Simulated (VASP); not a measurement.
Input of a VASP 6.6.1 run:

The input INCAR:

```
PREC = Accurate ; ENCUT = 520
EDIFF = 1E-7 ; ISMEAR = 0
SIGMA = 0.1 ; LREAL = False
LASPH = True ; NELM = 60
ALGO = Normal ; ISIF = 2
LWAVE = False ; LCHARG = False
LDIPOL = True ; IDIPOL = 3
DIPOL = 0.5 0.5 0.294 ; GGA = PE
NBANDS = 10
```

The input KPOINTS:

```
regular mesh
0
Gamma
  12 12 1
```

POSCAR

```
Mg
1.0
    6.0200539005      0.0000000000      0.0000000000
   -3.0100269503      5.2135196100      0.0000000000
    0.0000000000      0.0000000000     23.8000000000
Mg
3
Direct
    0.5000000000      0.0000000000      0.2941176471
    0.0000000000      0.5000000000      0.2941176471
    0.5000000000      0.5000000000      0.2941176471
```

Potentials or basis: VASP PAW PBE potentials, release 64 (Mg).

Run with:

```console
$ cat potpaw_PBE.64/Mg/POTCAR > POTCAR
$ mpirun -np 1 vasp_std > vasp.out
```

Q: What does it give for the band gap on the k mesh?

A: Zero (bands 3 and 4 overlap by 0.07 eV).

Run time: the PBE single point behind this (3 atoms in its input) took 1.7 min on one MPI rank of Intel Xeon 6975P-C (Granite Rapids). The host was shared, so the time is rough.
